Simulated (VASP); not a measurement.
# NbAs (I4_1md) in VASP: settings compared, part 2 of 2

VASP 6.6.1. The steps go on from the part before.

## 6. Single point, LDA (volume scaled by 1.02)

Input file INCAR:

```
ALGO = Normal
EDIFF = 1E-6
ENCUT = 520
ISIF = 2
ISMEAR = -1
LASPH = True
LCHARG = True
LELF = True
LREAL = False
LVHAR = True
LWAVE = False
NBANDS = 26
NELM = 100
PREC = Accurate
SIGMA = 0.05
```

Input file KPOINTS:

```
k-points
0
Gamma
  11 11 11
```

Input file POSCAR:

```
NbAs
1.0
   -1.7372798033      1.7372798033      5.8786766238
    1.7372798033     -1.7372798033      5.8786766238
    1.7372798033      1.7372798033     -5.8786766238
Nb As
2 2
Direct
    0.5000000000      0.0000000000      0.5000000000
    0.7500000000      0.7500000000      0.0000000000
    0.9160000000      0.4160000000      0.5000000000
    0.1660000000      0.1660000000      0.0000000000
```

Potentials or basis: VASP PAW LDA potentials, release 64 (Nb_sv, As).

Started as:

```
$ cat potpaw_LDA.64/Nb_sv/POTCAR potpaw_LDA.64/As/POTCAR > POTCAR
$ mpirun -np 1 vasp_std > vasp.out
```

OUTCAR:

```text
EDIFF = 1E-6
   ENCUT = 520
   ISIF = 2
   ISMEAR = -1
   LASPH = True
   LREAL = False
   NELM = 100
   PREC = Accurate

 ion  position               nearest neighbor table
   1  0.500  0.000  0.500-   4 2.61   4 2.61   3 2.65   3 2.65   3 2.65   3 2.65
   2  0.750  0.750  0.000-   3 2.61   3 2.61   4 2.65   4 2.65   4 2.65   4 2.65
   3  0.916  0.416  0.500-   2 2.61   2 2.61   1 2.65   1 2.65   1 2.65   1 2.65
   4  0.166  0.166  0.000-   1 2.61   1 2.61   2 2.65   2 2.65   2 2.65   2 2.65

  LATTYP: Found a body centered tetragonal cell.
 ALAT       =     3.4745596066
 C/A-ratio  =     3.3838398470

  Lattice vectors:

 A1 = (  -1.7372798033,   1.7372798033,   5.8786766238)
 A2 = (   1.7372798033,  -1.7372798033,   5.8786766238)
 A3 = (   1.7372798033,   1.7372798033,  -5.8786766238)

Analysis of symmetry for initial positions (statically):
=====================================================================
 Subroutine PRICEL returns:
 Original cell was already a primitive cell.

 Routine SETGRP: Setting up the symmetry group for a
 body centered tetragonal supercell.

 Subroutine GETGRP returns: Found  8 space group operations
 (whereof  4 operations were pure point group operations)
 out of a pool of 16 trial point group operations.

The static configuration has the point symmetry C_2v.
 The point group associated with its full space group is C_4v.

Analysis of symmetry for dynamics (positions and initial velocities):
=====================================================================
 Subroutine PRICEL returns:
 Original cell was already a primitive cell.

 Routine SETGRP: Setting up the symmetry group for a
 body centered tetragonal supercell.

 Subroutine GETGRP returns: Found  8 space group operations
 (whereof  4 operations were pure point group operations)
 out of a pool of 16 trial point group operations.

The dynamic configuration has the point symmetry C_2v.
 The point group associated with its full space group is C_4v.

[... 114 lines left out ...]
   NUPDOWN=      -1.0000    fix difference up-down
   EMIN   =  10.00;   EMAX   =-10.00  energy-range for DOS
   EFERMI =   0.00;   METHOD = LEGACY
   ISMEAR =    -1;   SIGMA  =   0.05  broadening in eV -4-tet -1-fermi 0-gaus
   EFERMI_NEDOS =   21; number of points for ismear=-14 and -15
   IALGO  =     38    algorithm
   IMIX   =      4    mixing-type and parameters
     AMIX     =   0.40;   BMIX     =  1.00
     AMIX_MAG =   1.60;   BMIX_MAG =  1.00
  volume/ion in A,a.u.               =      17.74       119.73
  Fermi-wavevector in a.u.,A,eV,Ry     =   1.305618  2.467259 23.192995  1.704637
  Thomas-Fermi vector in A             =   2.436475
   LORBIT       =      0    0 simple, 1 ext, 2 COOP (PROOUT), +10 PAW based schemes
   GGA     = CA    functional components
   LHFCALC =     F    Hartree Fock is set to
   AEXX    =    0.0000 exact exchange contribution
   IVDW    =     0    specifies the selected vdW correction
   LEPSILON=     F    determine dielectric tensor
   LRPA    =     F    only Hartree local field effects (RPA)
 non-spin polarized calculation
  energy-cutoff  :      520.00
  volume of cell :       70.97
 maximum number of plane-waves:      1940
   NGX = 23   NGY = 23   NGZ = 23

 number of electron      36.0000000 magnetization

 Free energy of the ion-electron system (eV)
  ---------------------------------------------------
  ext. energy  EPLUGINS =         0.00000000
  ---------------------------------------------------
  free energy    TOTEN  =       -36.27804808 eV

  energy without entropy =      -36.27174006  energy(sigma->0) =      -36.27489407

 E-fermi :   9.3049     XC(G=0): -11.9221

 val. band max:        9.2834796107   @ k =  -0.0909   0.4545   0.0909
 cond. band min:       9.3145939008   @ k =  -0.1818  -0.4545   0.1818
 fundamental gap:      0.0311142901
 Fermi energy:         9.3049021315

 k-point     1 :       0.0000    0.0000    0.0000
  band No.  band energies     occupation
      1     -45.5396      2.00000
      2     -45.5130      2.00000
      3     -21.9037      2.00000
      4     -21.8121      2.00000
      5     -21.8121      2.00000
      6     -21.6531      2.00000
[... 685 lines left out ...]
     25      12.9522      0.00000
     26      14.4001      0.00000

 [... further k-points ...]
[... 5 lines left out ...]
  --------------------------------------------------------------------------------------
  -------------------------------------------------------------------------------------
  Total       -3.9528589     -3.9528589     -3.1565543      0.0000000      0.0000000      0.0000000
  in kB      -89.2365532    -89.2365532    -71.2598237      0.0000000      0.0000000      0.0000000
  external PRESSURE =     -83.2443100 kB  Pullay stress =       0.0000000 kB

 VOLUME and BASIS-vectors are now :
 -----------------------------------------------------------------------------
  energy-cutoff  :      520.00
  volume of cell :       70.97
      direct lattice vectors                 reciprocal lattice vectors
    -1.737279803  1.737279803  5.878676624     0.000000000  0.287806258  0.085053156
     1.737279803 -1.737279803  5.878676624     0.287806258  0.000000000  0.085053156
     1.737279803  1.737279803 -5.878676624     0.287806258  0.287806258  0.000000000

 POSITION                                       TOTAL-FORCE (eV/Angst)
 -----------------------------------------------------------------------------------
      0.00000      1.73728      0.00000         0.000000     -0.000000     -0.254362
      0.00000      0.00000      8.81801        -0.000000      0.000000     -0.254362
      0.00000      1.73728      4.89106        -0.000000      0.000000      0.254362
      0.00000      0.00000      1.95172         0.000000     -0.000000      0.254362
 -----------------------------------------------------------------------------------
    total drift:                               -0.000000     -0.000000      0.000248

  FREE ENERGIE OF THE ION-ELECTRON SYSTEM (eV)
  ---------------------------------------------------
  free  energy   TOTEN  =       -36.2780480774 eV

  energy  without entropy=      -36.2717400637  energy(sigma->0) =      -36.27489407
```

stdout:

```text
POSCAR found type information on POSCAR NbAs
 POSCAR found :  2 types and       4 ions
 scaLAPACK will be used
 LDA part: xc-table for (Slater(with rela. corr.)+CA(PZ))
 , standard interpolation
 POSCAR, INCAR and KPOINTS ok, starting setup
 FFT: planning ... GRIDC
 FFT: planning ... GRID_SOFT
 FFT: planning ... GRID
 WAVECAR not read
 entering main loop
```

Wall time 4.1 min (1 thread of Intel Xeon 6975P-C (Granite Rapids), shared host); peak memory 0.39 GiB.

What came out:

```
Free energy   : -36.2780 eV
Pressure      : -8.3 GPa
Largest force : 0.254 eV/Å
```

Forces in eV/Å, atoms in the order of the input:
```
Nb   0.000  0.000 -0.254
Nb   0.000  0.000 -0.254
As   0.000  0.000  0.254
As   0.000  0.000  0.254
```

Levels at points of the mesh, in eV from the Fermi level:
| k point | band 16 | band 17 | band 18 | band 19 | band 20 | band 21 |
| --- | --- | --- | --- | --- | --- | --- |
| (0.00, 0.00, 0.00) | -1.62 | -1.36 | -1.36 | 0.70 | 1.26 | 2.34 |

## 7. Overview

```tsv
level	potentials or basis	cell	pressure (GPa)	largest force (eV/Å)
r2SCAN	VASP PAW PBE potentials, release 64 (Nb_sv, As)	a = 6.244 Å, angles 148.4, 148.4, 45.4°, 4 atoms	9.9	0.34
r2SCAN	VASP PAW PBE potentials, release 64 (Nb_sv, As)	a = 6.287 Å, angles 148.4, 148.4, 45.4°, 4 atoms	5.7	0.31
LDA	VASP PAW LDA potentials, release 64 (Nb_sv, As)	a = 6.244 Å, angles 148.4, 148.4, 45.4°, 4 atoms	2.1	0.33
LDA	VASP PAW LDA potentials, release 64 (Nb_sv, As)	a = 6.287 Å, angles 148.4, 148.4, 45.4°, 4 atoms	-1.8	0.30
LDA	VASP PAW LDA potentials, release 64 (Nb_sv, As)	a = 6.371 Å, angles 148.4, 148.4, 45.4°, 4 atoms	-8.3	0.25
```

Alike in all rows: task single point; no spin polarisation; k mesh 11 × 11 × 11; cutoff (eV) 520; smearing fermi-dirac 0.05 eV.

Caveats: the PAW data sets were made with another functional, which shifts forces and pressure a little (some runs).

Absolute energies hang on the potentials; compare differences alone.
